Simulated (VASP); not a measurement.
**TiB: single point with LDA**

Crystal: TiB.

```xyz
2
Lattice="0.0000 2.1010 2.1010 2.1010 0.0000 2.1010 2.1010 2.1010 0.0000" Properties=species:S:1:pos:R:3 pbc="T T T"
Ti    1.3259    0.7751    0.2752
B    -0.2754    0.2754    0.7753
```

```yaml
Program: VASP 6.6.1
Task: single point
Functional: LDA
Potentials_or_basis: VASP PAW LDA potentials, release 64 (Ti_sv, B)
Cutoff: 520 eV
k_mesh: 9 × 9 × 9
Occupations: fermi-dirac, width 0.05 eV
Spin: no spin polarisation
Dipole_correction: no
Further_INCAR_settings: ALGO = Normal; EDIFF = 1e-06; NBANDS = 14
```

| Item | Value |
| --- | --- |
| Pressure | 97.5 GPa |
| Largest force | 5.496 eV/Å |

Forces on the atoms (eV/Å):
```
Ti   3.168 -3.168  3.183
B   -3.168  3.168 -3.183
```

Stress tensor (GPa, compression positive):
```
 97.40  52.93 -53.02
 52.93  97.40  53.02
-53.02  53.02  97.57
```

Levels at points of the mesh, in eV from the Fermi level:
```tsv
k point	band 4	band 5	band 6	band 7	band 8	band 9	band 10	band 11	band 12	band 13
(0.00, 0.00, 0.00)	-31.10	-9.39	-1.95	-1.94	0.03	2.16	2.16	6.36	11.75	11.75
```

It took 22 s on 1 thread of Intel(R) Xeon(R) Platinum 8488C (Sapphire Rapids), on a shared host, peak memory 0.17 GiB.

Caveat: forces of over 1 eV/Å act on the atoms, so gaps and moduli don't describe the material at rest.
